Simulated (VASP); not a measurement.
A run of VASP 6.6.1:

Contents of INCAR:

```
PREC = Accurate ; ENCUT = 600
EDIFF = 1E-7 ; ISMEAR = -1
SIGMA = 0.05 ; LREAL = False
LASPH = True ; NELM = 100
ALGO = Normal ; ISIF = 3
LWAVE = False ; LCHARG = False
GGA = PS ; IBRION = 2
NSW = 100 ; EDIFFG = -0.01
```

The input KPOINTS:

```
Automatic mesh
0
Gamma
  8 8 4
```

The input POSCAR:

```
Ga2Cu
1.0
    2.8300000000      0.0000000000      0.0000000000
    0.0000000000      2.8300000000      0.0000000000
    0.0000000000      0.0000000000      5.8390000000
Ga Cu
2 1
Direct
    0.5684587200      0.4633253000      0.2620148800
    0.4784642000      0.5511618100      0.7089807300
    0.0386376700      0.0233648500     -0.0195510000
```

Potentials or basis: VASP PAW PBE potentials, release 64 (Ga_d, Cu).

Run with:

```sh
$ cat potpaw_PBE.64/Ga_d/POTCAR potpaw_PBE.64/Cu/POTCAR > POTCAR
$ mpirun -np 1 vasp_std > vasp.out
```

Hardware: 1 thread of Intel(R) Xeon(R) Platinum 8488C (Sapphire Rapids) (shared host).

**Question.** Estimate the wall time of this run.

**Answer.** It took 13 min on 1 thread of Intel(R) Xeon(R) Platinum 8488C (Sapphire Rapids), with other jobs on the host, peak memory 0.3 GiB. Counts: scf iterations 165, k points 132, ion steps 20.
